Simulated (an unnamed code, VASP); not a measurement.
# Re: VASP beside the unnamed code

Contents of POSCAR:

```
Re
1.0
    2.7598270443      0.0000000000      0.0000000000
   -1.3799135221      2.3900803304      0.0000000000
    0.0000000000      0.0000000000      4.4572270891
Re
2
Direct
    0.3333333333      0.6666666667      0.2500000000
    0.6666666667      0.3333333333      0.7500000000
```

The input INCAR.step1:

```
PREC     = Accurate       # precision mode
ENCUT    = 520            # plane-wave cutoff, eV
ISMEAR   = -1             # smearing method
SIGMA    = 0.1            # smearing width, eV
LREAL    = False          # projectors in reciprocal space
LASPH    = True           # aspherical terms in the spheres
NELM     = 60             # most SCF steps
NBANDS   = 14             # bands
GGA      = PE             # functional
ALGO     = Normal         # electronic algorithm
EDIFF    = 1E-4           # SCF threshold, eV
LWAVE    = True           # write WAVECAR
LCHARG   = False          # write CHGCAR
```

Contents of INCAR.step2:

```
PREC     = Accurate       # precision mode
ENCUT    = 520            # plane-wave cutoff, eV
EDIFF    = 1E-6           # SCF threshold, eV
ISMEAR   = -1             # smearing method
SIGMA    = 0.1            # smearing width, eV
LREAL    = False          # projectors in reciprocal space
LASPH    = True           # aspherical terms in the spheres
NELM     = 60             # most SCF steps
ALGO     = Normal         # electronic algorithm
ISIF     = 2              # what is computed and relaxed
LWAVE    = False          # write WAVECAR
LCHARG   = False          # write CHGCAR
METAGGA  = R2SCAN         # meta-GGA
LMIXTAU  = True         
NBANDS   = 14             # bands
ISTART   = 1
```

The input KPOINTS:

```
Automatic mesh
0
Gamma
  21 21 12
```

Input for the unnamed code:

```yaml
crystal:
  lattice:
    - [2.7598270443, 0.0, 0.0]
    - [-1.3799135221, 2.3900803304, 0.0]
    - [0.0, 0.0, 4.4572270891]
  atoms:
    - { symbol: Re, position: [0.3333333333, 0.6666666667, 0.25] }
    - { symbol: Re, position: [0.6666666667, 0.3333333333, 0.75] }
hamiltonian:
  xc: r2scan
  pseudopotentials:
    kind: paw
    paw:
      Re: "pseudopotentials/Re.paw"
basis:
  ecutwfc: 500
  fft_grid_basis: typed
kpoints:
  mp_grid: { grid: [21, 21, 12], shift: [0, 0, 0] }
magnetization:
  spin_polarized: false
scf:
  occupations: { method: fermi_dirac, width: 0.1 }
  lower_state_search: "off"
output:
  stress: true
```

Alike in both runs: task single point; functional r2SCAN; k mesh 21 × 21 × 12; occupations fermi-dirac, width 0.1 eV; no spin polarisation.

|  | VASP | unnamed code |
| --- | --- | --- |
| version | VASP 6.6.1 | unnamed code |
| potentials or method | VASP PAW PBE potentials, release 64 (Re) | plane waves (500 eV) with PAW, scalar-relativistic |
| plane-wave cutoff (eV) | 520 | 500 |
| valence electrons in the cell | 14 | 30 |

The unnamed code gave:

```
pressure (GPa)                                                : 0.0
traceless stress, the component that is largest in VASP (GPa) : 0.17
```

Q: What did VASP give for the same quantities?

A: Pressure (GPa): 0.1; traceless stress, the component that is largest in VASP (GPa): 0.09.

VASP's potentials were made for PBE, not for r2SCAN. With one functional, cell and mesh, what is left measures potentials, basis and numerics. VASP's potentials hold 14 valence electrons a cell and the unnamed code's 30, so a difference there can come from the potentials and not from the codes.

Neither program's run includes spin-orbit coupling.

Run times:

- unnamed code: 11 s of wall time on 2 threads of an Arm Neoverse V1, started by `dft run input.yaml --threads 2 --pin off --max-ram 5120MiB --backend cpu --events-out ev --progress --plain --runs-dir out`.

Each time is that of a single run on a host shared with other jobs, which can slow it. A run may also have computed things that aren't shown. The unnamed code was a development build. These times show the scale of the cost.
